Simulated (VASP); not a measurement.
# LaH in VASP: a series of runs, part 3 of 3

VASP 6.6.1. Earlier steps stand in the parts before.

## (4) Relaxation of cell and atoms, PBE

This run uses another cell than the first one, of 21.02 Å³/atom.

Contents of INCAR:

```
PREC = Accurate
ENCUT = 500
EDIFF = 1E-7
ISMEAR = 0
SIGMA = 0.2
LREAL = False
LASPH = True
NELM = 200
ALGO = Normal
ISIF = 3
LWAVE = False
LCHARG = False
GGA = PE
IBRION = 2
NSW = 36
EDIFFG = -0.08
GGA_COMPAT = False
NELMIN = 4
LMAXMIX = 6
```

Contents of KPOINTS:

```
Automatic mesh
0
Gamma
  6 6 6
```

Contents of POSCAR:

```
LaH
1.0
    0.0000000000      2.7597284500      2.7597284500
    2.7597284500      0.0000000000      2.7597284500
    2.7597284500      2.7597284500      0.0000000000
La H
1 1
Direct
    0.0000000000      0.0000000000      0.0000000000
    0.5000000000      0.5000000000      0.5000000000
```

Potentials or basis: VASP PAW PBE potentials, release 64 (La, H).

The run is started by

```console
$ cat potpaw_PBE.64/La/POTCAR potpaw_PBE.64/H/POTCAR > POTCAR
$ mpirun -np 1 vasp_std > vasp.out
```

OUTCAR:

```text
PREC = Accurate
   ENCUT = 500
   EDIFF = 1E-7
   ISMEAR = 0
   LREAL = False
   LASPH = True
   NELM = 200
   ISIF = 3
   GGA = PE
   IBRION = 2
   NSW = 36
   EDIFFG = -0.08
   NELMIN = 4

 ion  position               nearest neighbor table
   1  0.000  0.000  0.000-
   2  0.500  0.500  0.500-

  LATTYP: Found a face centered cubic cell.
 ALAT       =     5.5194569000

  Lattice vectors:

 A1 = (   0.0000000000,   2.7597284500,   2.7597284500)
 A2 = (   2.7597284500,   0.0000000000,   2.7597284500)
 A3 = (   2.7597284500,   2.7597284500,   0.0000000000)

Analysis of symmetry for initial positions (statically):
=====================================================================
 Subroutine PRICEL returns:
 Original cell was already a primitive cell.

 Routine SETGRP: Setting up the symmetry group for a
 face centered cubic supercell.

 Subroutine GETGRP returns: Found 48 space group operations
 (whereof 48 operations were pure point group operations)
 out of a pool of 48 trial point group operations.

The static configuration has the point symmetry O_h .

Analysis of symmetry for dynamics (positions and initial velocities):
=====================================================================
 Subroutine PRICEL returns:
 Original cell was already a primitive cell.

 Routine SETGRP: Setting up the symmetry group for a
 face centered cubic supercell.

 Subroutine GETGRP returns: Found 48 space group operations
 (whereof 48 operations were pure point group operations)
 out of a pool of 48 trial point group operations.

The dynamic configuration has the point symmetry O_h .

 Subroutine INISYM returns: Found 48 space group operations
 (whereof 48 operations are pure point group operations),
 and found     1 'primitive' translations

----------------------------------------------------------------------------------------

                                     Primitive cell

  volume of cell :      42.0367

  direct lattice vectors                    reciprocal lattice vectors
     0.000000000  2.759728450  2.759728450    -0.181177246  0.181177246  0.181177246
     2.759728450  0.000000000  2.759728450     0.181177246 -0.181177246  0.181177246
     2.759728450  2.759728450  0.000000000     0.181177246  0.181177246 -0.181177246

  length of vectors
     3.902845402  3.902845402  3.902845402     0.313808195  0.313808195  0.313808195

  position of ions in fractional coordinates (direct lattice)
     0.000000000  0.000000000  0.000000000
     0.500000000  0.500000000  0.500000000

  ion indices of the primitive-cell ions
   primitive index   ion index
                 1           1
                 2           2

----------------------------------------------------------------------------------------

 KPOINTS: Automatic mesh

Automatic generation of k-mesh.
 Grid dimensions read from file:
 generate k-points for:    6    6    6

 Generating k-lattice:

  Cartesian coordinates                     Fractional coordinates (reciprocal lattice)
    -0.030196208  0.030196208  0.030196208     0.166666667  0.000000000  0.000000000
     0.030196208 -0.030196208  0.030196208     0.000000000  0.166666667  0.000000000
     0.030196208  0.030196208 -0.030196208     0.000000000  0.000000000  0.166666667

  Length of vectors
     0.052301366  0.052301366  0.052301366

  Shift w.r.t. Gamma in fractional coordinates (k-lattice)
     0.000000000  0.000000000  0.000000000

 Subroutine IBZKPT returns following result:
 ===========================================

 Found     16 irreducible k-points:

 Following reciprocal coordinates:
            Coordinates               Weight
  0.000000  0.000000  0.000000      1.000000
  0.166667  0.000000  0.000000      8.000000
  0.333333  0.000000  0.000000      8.000000
  0.500000  0.000000  0.000000      4.000000
  0.166667  0.166667  0.000000      6.000000
  0.333333  0.166667  0.000000     24.000000
[... 8 lines left out ...]
 -0.333333  0.333333  0.166667     24.000000
 -0.333333  0.500000  0.166667     12.000000
   k-points           NKPTS =     16   k-points in BZ     NKDIM =     16   number of bands    NBANDS=     10
   number of dos      NEDOS =    301   number of ions     NIONS =      2
   total plane-waves  NPLWV =  21952
   dimension x,y,z NGX =    28 NGY =   28 NGZ =   28
   dimension x,y,z NGXF=    56 NGYF=   56 NGZF=   56
   ions per type =               1   1
   NGX,Y,Z   is equivalent  to a cutoff of  11.93, 11.93, 11.93 a.u.
   NGXF,Y,Z  is equivalent  to a cutoff of  23.85, 23.85, 23.85 a.u.
 SYSTEM =  unknown system
   PREC   = accura    normal or accurate (medium, high low for compatibility)
   ISTART =      0    job   : 0-new  1-cont  2-samecut
   ICHARG =      2    charge: 1-file 2-atom 10-const
   ISPIN  =      1    spin polarized calculation?
   LNONCOLLINEAR =      F non collinear calculations
   LSORBIT =      F    spin-orbit coupling
   LASPH  =      T    aspherical Exc in radial PAW
   ENCUT  =  500.0 eV  36.75 Ry    6.06 a.u.   7.12  7.12  7.12*2*pi/ulx,y,z
   NELM   =    200;   NELMIN=  4; NELMDL= -5     # of ELM steps
   EDIFF  = 0.1E-06   stopping-criterion for ELM
   LREAL  =      F    real-space projection
   EDIFFG = -.8E-01   stopping-criterion for IOM
   NSW    =     36    number of steps for IOM
   IBRION =      2    ionic relax: 0-MD 1-quasi-New 2-CG
   NFREE  =      1    steps in history (QN), initial steepest desc. (CG)
   ISIF   =      3    stress and relaxation
   ISYM   =      2    0-nonsym 1-usesym 2-fastsym
   POTIM  = 0.5000    time-step for ionic-motion
   TEBEG  =    0.0;   TEEND  =   0.0 temperature during run
   PSTRESS=    0.0 pullay stress
   NELECT =      12.0000    total number of electrons
   NUPDOWN=      -1.0000    fix difference up-down
   EMIN   =  10.00;   EMAX   =-10.00  energy-range for DOS
   EFERMI =   0.00;   METHOD = LEGACY
   ISMEAR =     0;   SIGMA  =   0.20  broadening in eV -4-tet -1-fermi 0-gaus
   EFERMI_NEDOS =   21; number of points for ismear=-14 and -15
   IALGO  =     38    algorithm
   IMIX   =      4    mixing-type and parameters
     AMIX     =   0.40;   BMIX     =  1.00
     AMIX_MAG =   1.60;   BMIX_MAG =  1.00
  volume/ion in A,a.u.               =      21.02       141.84
  Fermi-wavevector in a.u.,A,eV,Ry     =   1.077934  2.037000 15.809181  1.161942
  Thomas-Fermi vector in A             =   2.213859
   LORBIT       =      0    0 simple, 1 ext, 2 COOP (PROOUT), +10 PAW based schemes
   GGA     = PE    functional components
   LHFCALC =     F    Hartree Fock is set to
   AEXX    =    0.0000 exact exchange contribution
   IVDW    =     0    specifies the selected vdW correction
   LEPSILON=     F    determine dielectric tensor
   LRPA    =     F    only Hartree local field effects (RPA)
 conjugate gradient relaxation of ions
 non-spin polarized calculation
 Gauss-broadening in eV      SIGMA  =   0.20
  energy-cutoff  :      500.00
  volume of cell :       42.04
 maximum number of plane-waves:      1090
   NGX = 15   NGY = 15   NGZ = 15

--------------------------------------- Ionic step        1  -------------------------------------------

 number of electron      11.9999999 magnetization

 Free energy of the ion-electron system (eV)
  ---------------------------------------------------
  ext. energy  EPLUGINS =         0.00000000
  ---------------------------------------------------
  free energy    TOTEN  =        -9.02557990 eV

  energy without entropy =       -8.99723907  energy(sigma->0) =       -9.01140949

------------------------ aborting loop because EDIFF is reached ----------------------------------------

  FORCE on cell =-STRESS in cart. coord.  units (eV):
  Direction    XX          YY          ZZ          XY          YZ          ZX
  --------------------------------------------------------------------------------------
  -------------------------------------------------------------------------------------
  Total       -1.4119934     -1.4119934     -1.4119934      0.0000000     -0.0000000      0.0000000
  in kB      -53.8163471    -53.8163471    -53.8163471      0.0000000     -0.0000000      0.0000000
  external PRESSURE =     -53.8163471 kB  Pullay stress =       0.0000000 kB
[... 23 lines left out ...]
--------------------------------------- Ionic step        2  -------------------------------------------

 number of electron      12.0000001 magnetization

 E-fermi :   8.1953     XC(G=0):  -9.8887

 val. band max:        8.1680546910   @ k =  -0.1667   0.1667   0.0000
 cond. band min:       8.1986263749   @ k =   0.1667   0.1667   0.0000
 fundamental gap:      0.0305716840
 Fermi energy:         8.1952518845

 k-point     1 :       0.0000    0.0000    0.0000
  band No.  band energies     occupation
      1     -24.7682      2.00000
      2      -7.7976      2.00000
      3      -7.7976      2.00000
      4      -7.7976      2.00000
      5       2.1752      2.00000
      6       9.4443      0.00000
      7       9.4864      0.00000
      8       9.4864      0.00000
      9       9.4864      0.00000
     10       9.8375      0.00000
[... 228 lines left out ...]
--------------------------------------- Ionic step        3  -------------------------------------------

 number of electron      11.9999998 magnetization

 Free energy of the ion-electron system (eV)
  ---------------------------------------------------
  ext. energy  EPLUGINS =         0.00000000
  ---------------------------------------------------
  free energy    TOTEN  =        -9.12597461 eV

  energy without entropy =       -9.09636613  energy(sigma->0) =       -9.11117037

 E-fermi :   8.5175     XC(G=0): -10.0220

 val. band max:        8.4825341972   @ k =   0.1667   0.1667   0.0000
 cond. band min:       8.5390526496   @ k =  -0.1667   0.1667   0.0000
 fundamental gap:      0.0565184523
 Fermi energy:         8.5174967502

 k-point     1 :       0.0000    0.0000    0.0000
  band No.  band energies     occupation
      1     -24.4081      2.00000
      2      -7.3767      2.00000
      3      -7.3767      2.00000
      4      -7.3767      2.00000
      5       2.4391      2.00000
      6       9.7887      0.00000
      7       9.8219      0.00000
      8       9.8219      0.00000
      9       9.8219      0.00000
     10      10.2113      0.00000
[... 222 lines left out ...]
  FREE ENERGIE OF THE ION-ELECTRON SYSTEM (eV)
  ---------------------------------------------------
  free  energy   TOTEN  =        -9.1259746084 eV

  energy  without entropy=       -9.0963661341  energy(sigma->0) =       -9.11117037

 reached required accuracy - stopping structural energy minimisation
```

CONTCAR:

```text
LaH
   1.00000000000000
     0.0000000000000000    2.6375091790938421    2.6375091790938421
     2.6375091790938421   -0.0000000000000000    2.6375091790938421
     2.6375091790938421    2.6375091790938421   -0.0000000000000000
  La              H
     1     1
Direct
     0.0000000000000000    0.0000000000000000    0.0000000000000000
     0.5000000000000000    0.5000000000000000    0.5000000000000000

  0.00000000E+00  0.00000000E+00  0.00000000E+00
  0.00000000E+00  0.00000000E+00  0.00000000E+00
```

Wall time 27 s (1 thread of Intel Xeon 8481C, shared host); peak memory 0.17 GiB.

What came out:

```yaml
Free_energy: -9.1260 eV
Relaxed_volume: 18.35 Å³/atom
Relaxed_cell: a = 3.730 Å, b = 3.730 Å, c = 3.730 Å, α = 60.00°, β = 60.00°, γ = 60.00°
Space_group_after_relaxing_to_0.1_Å: Fm-3m (No. 225)
Energy_gained_by_relaxing: 50.2 meV/atom
Ionic_steps: 3
Pressure_after_relaxing: -0.1 GPa
Band_gap_on_the_k_mesh: zero (bands 6 and 7 overlap by 1.25 eV)
```

The path:
```csv
step,energy change (eV),largest force (eV/Å),pressure (GPa),volume (Å³)
1,0.0000,0.0000,-5.38,42.04
2,-0.0939,0.0000,-1.58,37.89
3,-0.1004,0.0000,-0.13,36.70
```

Final structure:
```yaml
crystal:
  lattice:
    - [0.00000, 2.63751, 2.63751]
    - [2.63751, 0.00000, 2.63751]
    - [2.63751, 2.63751, 0.00000]
  atoms:
    - { symbol: La, position: [0.00000, 0.00000, 0.00000] }
    - { symbol: H, position: [0.50000, 0.50000, 0.50000] }
```

Levels at points of the mesh, in eV from the Fermi level:
```tsv
k point	band 2	band 3	band 4	band 5	band 6	band 7	band 8	band 9	band 10
(0.00, 0.00, 0.00)	-15.89	-15.89	-15.89	-6.08	1.27	1.30	1.30	1.30	1.69
(0.50, 0.00, 0.00)	-17.46	-16.08	-16.08	-3.21	-2.09	0.82	0.82	1.58	1.82
(0.50, 0.50, 0.00)	-17.26	-16.42	-16.42	-5.72	-1.61	1.84	1.84	1.86	1.90
```

Caveat: spin-orbit coupling is left out, which moves the levels of the heavy elements.

## (5) Single point, PBE (18.79 Å³/atom)

This run uses another cell than the first one, of 18.79 Å³/atom.

Contents of INCAR:

```
PREC = Accurate ; ENCUT = 500
EDIFF = 1E-6 ; ISMEAR = 0
SIGMA = 0.1 ; LREAL = F
LASPH = T ; NELM = 200
ALGO = Normal ; ISIF = 2
LWAVE = F ; LCHARG = F
GGA = PE ; NBANDS = 13
GGA_COMPAT = F ; LMAXMIX = 6
```

Contents of KPOINTS:

```
regular mesh
0
Gamma
  14 14 14
```

Contents of POSCAR:

```
LaH
1.0
    0.0000000000      2.6584168658      2.6584168658
    2.6584168658      0.0000000000      2.6584168658
    2.6584168658      2.6584168658      0.0000000000
La H
1 1
Direct
    0.0000000000      0.0000000000      0.0000000000
    0.5000000000      0.5000000000      0.5000000000
```

The run is started by

```console
$ cat potpaw_PBE.64/La/POTCAR potpaw_PBE.64/H/POTCAR > POTCAR
$ mpirun -np 1 vasp_std > vasp.out
```

It took 46 s on 1 thread of Intel Xeon 8481C, shared host; peak memory 0.21 GiB.

The run converged. Its results:

```
Free energy            : -9.1308 eV
Pressure               : -1.5 GPa
Band gap on the k mesh : zero (bands 6 and 7 overlap by 1.35 eV)
```

Levels at points of the mesh, in eV from the Fermi level:
```tsv
k point	band 4	band 5	band 6	band 7	band 8	band 9
(0.00, 0.00, 0.00)	-16.01	-6.06	1.21	1.26	1.26	1.26
(0.50, 0.00, 0.00)	-16.18	-3.24	-2.08	0.80	0.80	1.49
(0.50, 0.50, 0.00)	-16.50	-5.64	-1.58	1.74	1.74	1.75
```

Caveat: spin-orbit coupling is left out, which moves the levels of the heavy elements.

## (6) Single point, PBE

This run uses another cell than the first one, of 18.24 Å³/atom.

Contents of INCAR:

```
PREC = Accurate ; ENCUT = 500
EDIFF = 1E-6 ; ISMEAR = 0
SIGMA = 0.2 ; LREAL = False
LASPH = True ; NELM = 200
ALGO = Normal ; ISIF = 2
LWAVE = False ; LCHARG = True
GGA = PE ; LELF = True
LVHAR = True ; NBANDS = 13
GGA_COMPAT = False ; LMAXMIX = 6
```

Contents of KPOINTS:

```
regular mesh
0
Gamma
  7 7 7
```

Contents of POSCAR:

```
LaH
1.0
   -1.8608611823      1.8767153725      2.6119346933
    1.8608611823     -1.8767153725      2.6119346933
    1.8608611823      1.8767153725     -2.6119346933
La H
1 1
Direct
    0.5000000000      0.5000000000      0.0000000000
    0.0000000000      0.0000000000      0.0000000000
```

Potentials or basis: VASP PAW PBE potentials, release 64 (La, H).

The run is started by

```console
$ cat potpaw_PBE.64/La/POTCAR potpaw_PBE.64/H/POTCAR > POTCAR
$ mpirun -np 1 vasp_std > vasp.out
```

It took 21 s on 1 thread of Intel Xeon 8481C, shared host; peak memory 0.19 GiB.

Results (log left out):

```
Free energy            : -9.1463 eV
Pressure               : 0.1 GPa
Band gap on the k mesh : zero (bands 6 and 7 overlap by 1.26 eV)
```

Stress tensor (GPa, compression positive):
```
 0.19  0.00  0.00
 0.00 -0.49  0.00
 0.00  0.00  0.58
```

Levels at points of the mesh, in eV from the Fermi level:
| k point | band 3 | band 4 | band 5 | band 6 | band 7 | band 8 | band 9 | band 10 |
| --- | --- | --- | --- | --- | --- | --- | --- | --- |
| (0.00, 0.00, 0.00) | -15.94 | -15.93 | -6.14 | 1.16 | 1.21 | 1.27 | 1.32 | 1.62 |

Caveat: spin-orbit coupling is left out, which moves the levels of the heavy elements.

## (7) The runs side by side

```tsv
task	cell	k mesh	smearing	gap on the mesh (eV)	pressure (GPa)
single point	a = 3.720 Å, angles 59.8°, 2 atoms, atomic positions A	8 × 8 × 8	gaussian 0.2 eV	none	0.3
single point	a = 3.647 Å, angles 60.0°, 2 atoms, atomic positions A	14 × 14 × 14	gaussian 0.1 eV	none	3.4
relaxation of cell and atoms	relaxed from a = 3.903 Å, angles 60.0°, 2 atoms, atomic positions A	6 × 6 × 6	gaussian 0.2 eV	none	-0.1
single point	a = 3.760 Å, angles 60.0°, 2 atoms, atomic positions A	14 × 14 × 14	gaussian 0.1 eV	none	-1.5
single point	a = 3.716 Å, angles 119.9, 119.3, 90.7°, 2 atoms, atomic positions B	7 × 7 × 7	gaussian 0.2 eV	none	0.1
```

Alike in all rows: level PBE; potentials or basis VASP PAW PBE potentials, release 64 (La, H); no spin polarisation; cutoff (eV) 500.

Caveats: spin-orbit coupling is left out, which moves the levels of the heavy elements; the cell stands under pressure (at least some runs).

Absolute energies hang on the potentials; compare differences alone.

The gap in the log of VASP goes by the Fermi energy; the results here count the filled bands.